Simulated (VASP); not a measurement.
System: InAs, a slab with vacuum.

```
In As
1.0
     4.31557    0.00000    0.00000
    -2.15779    3.73739    0.00000
     0.00000    0.00000   24.60000
In As
1 1
Direct
  0.33333 0.66667 0.32104
  0.66667 0.33333 0.34562
```

Base run:

- Program: VASP 6.6.1
- Functional: LDA
- Potentials or basis: VASP PAW LDA potentials, release 64 (In_d, As)
- Cutoff: 400 eV
- k mesh: 6 × 6 × 1
- Occupations: gaussian, width 0.01 eV
- Spin: no spin polarisation

Its results: band gap on the k mesh 0.64 eV (least direct gap 0.70 eV); largest force 0.035 eV/Å.

**Question.** The run is repeated on the same cell with these changes: functional from LDA to PBE; potentials or basis from VASP PAW LDA potentials, release 64 (In_d, As) to VASP PAW PBE potentials, release 64 (In_d, As). What comes out?

**Answer.** Band gap on the k mesh 0.80 eV (least direct gap 0.84 eV); largest force 0.199 eV/Å.

Caveats: semilocal functionals underestimate gaps, and a narrow one can read as zero; spin-orbit coupling is left out, which moves the levels of the heavy elements.

A k mesh can miss the band edges.

Wall-clock times with 2 atoms in the input: LDA single point, 51 s; PBE single point, 62 s. They ran on one MPI rank of Intel Xeon 8481C. Launch command: `mpirun -np 1 vasp_std > vasp.out`. The times give a sense of scale, and aren't a controlled comparison. The hosts were shared with other jobs.
